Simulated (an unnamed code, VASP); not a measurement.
# Si: VASP beside the unnamed code

INCAR

```
SYSTEM = Si
PREC = Accurate
ENCUT = 520
EDIFF = 1E-6
ISMEAR = -1
SIGMA = 0.05
LREAL = .False.
LASPH = .True.
NELM = 60
ALGO = Normal
ISIF = 2
LWAVE = .False.
LCHARG = .False.
GGA = PE
NBANDS = 11
```

File KPOINTS:

```
regular mesh
0
Gamma
  16 16 16
  0 0 0
```

File POSCAR:

```
Si
1.0
   -2.2050483307      2.3201496985      1.2489722886
    2.2050483307     -2.3201496985      1.2489722886
    2.2050483307      2.3201496985     -1.2489722886
Si
2
Direct
    0.8070000000      0.5570000000      0.2500000000
    0.1930000000      0.4430000000      0.7500000000
```

Input for the unnamed code:

```yaml
crystal:
  lattice:
    - [-2.2050483307, 2.3201496985, 1.2489722886]
    - [2.2050483307, -2.3201496985, 1.2489722886]
    - [2.2050483307, 2.3201496985, -1.2489722886]
  atoms:
    - { symbol: Si, position: [0.807, 0.557, 0.25] }
    - { symbol: Si, position: [0.193, 0.443, 0.75] }
kpoints:
  mp_grid: { grid: [16, 16, 16] }
  band_path:
    path:
      - [0.0, 0.0, 0.0]
      - [0.5, -0.5, 0.5]
      - [0.4758105458, -0.4758105458, 0.5241894542]
      - [-0.4758105458, 0.4758105458, 0.4758105458]
      - [0.0, 0.0, 0.0]
      - [0.3224458646, 0.3224458646, -0.3224458646]
      - [0.6775541354, -0.3224458646, 0.3224458646]
      - [0.5, -0.5, 0.5]
      - [0.0, 0.0, 0.0]
    npoints: 5
scf:
  occupations: { method: fermi_dirac, width: 0.05 }
hamiltonian:
  xc: pbe
  pseudopotentials: { kind: all_electron, lapw: { basis_error: 0.0005 } }
output:
  forces: true
  stress: true
  eigenvalues: true
```

Change from the starting cell: volume scaled by 0.94.

Alike in both runs: task single point; functional PBE; k mesh 16 × 16 × 16; occupations fermi-dirac, width 0.05 eV; no spin polarisation.

|  | VASP | unnamed code |
| --- | --- | --- |
| version | VASP 6.6.1 | unnamed code |
| potentials or method | VASP PAW PBE potentials, release 64 (Si), cutoff 520 eV | all-electron LAPW, scalar-relativistic |

The unnamed code gave:

| Item | Value |
| --- | --- |
| pressure (GPa) | 27.9 |
| traceless stress, the component that is largest in VASP (GPa) | 2.98 |
| rms of the force components (eV/Å) | 0.039 |

Task: What did VASP give for the same quantities?

Result: Pressure (GPa): 27.8; traceless stress, the component that is largest in VASP (GPa): 3.00; rms of the force components (eV/Å): 0.037.

Atom by atom the forces differ by 0.002 eV/Å (rms over components). The unnamed code ran all-electron here, and VASP with PAW potentials.

Run times:

- unnamed code: 59 s of wall time on 1 thread of an Arm Neoverse V1, started by `dft run input.yaml --threads 1 --pin off --max-ram 3072MiB --backend cpu --events-out ev --progress --plain --runs-dir out`.

Each time is that of a single run on a shared host, so it is rough. A run may also have computed things that aren't shown. The unnamed code was a development build.
